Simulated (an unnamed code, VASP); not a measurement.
## ZrO2: VASP beside the unnamed code

```
Zr O
1.0
     4.09167    0.00000    0.00000
     0.00000    4.09167    0.00000
     0.00000    0.00000   10.92182
Zr O
4 8
Direct
  0.00000 0.00000 0.00000
  0.00000 0.50000 0.25000
  0.50000 0.50000 0.50000
  0.50000 0.00000 0.75000
  0.50000 0.50000 0.29997
  0.00000 0.00000 0.20003
  0.00000 0.50000 0.45003
  0.00000 0.50000 0.04997
  0.00000 0.00000 0.79997
  0.50000 0.50000 0.70003
  0.50000 0.00000 0.95003
  0.50000 0.00000 0.54997
```

Change from the starting cell: equal strain along all axes, cell held, atoms relaxed: +1.5 %.

Alike in both runs: functional PBE; k mesh 6 × 6 × 2; occupations gaussian, width 0.02 eV; no spin polarisation.

The unnamed code relaxed the structure, and its values are those at the end. VASP's run is a single point on that final structure, the one shown.

|  | VASP | unnamed code |
| --- | --- | --- |
| version | VASP 6.6.1 | unnamed code |
| potentials or method | VASP PAW PBE potentials, release 64 (Zr_sv, O), cutoff 600 eV | scalar-relativistic, plane waves, PAW |
| valence electrons in the cell | 96 | 96 |

|  | VASP | unnamed code | unnamed code less VASP |
| --- | --- | --- | --- |
| gap on the k mesh at the Fermi level (eV) | 3.76 | 3.77 | +0.004 |
| least direct gap on the mesh (eV) | 3.76 | 3.77 | +0.004 |
| pressure (GPa) | -7.0 | -7.1 | -0.03 |

The functional is the same, so the differences come from potentials, cutoffs and numerics. The unnamed code's warnings: stress scf threshold loose.

Run times:

|  | VASP | unnamed code |
| --- | --- | --- |
| wall time | not given | 33 s |
| run on | 1 core | 1 thread |
| processor | Intel Xeon 8259CL | Arm Neoverse V2 |
| launch command | `mpirun -np 1 vasp_std > vasp.out` | `dft run input.yaml --threads 1 --pin off --max-ram 2560MiB --backend cpu --events-out ev --progress --plain --runs-dir out` |

Each run was timed once on a shared host, so it is rough. The unnamed code's time covers its whole relaxation, of 3 steps. The unnamed code was a development build.
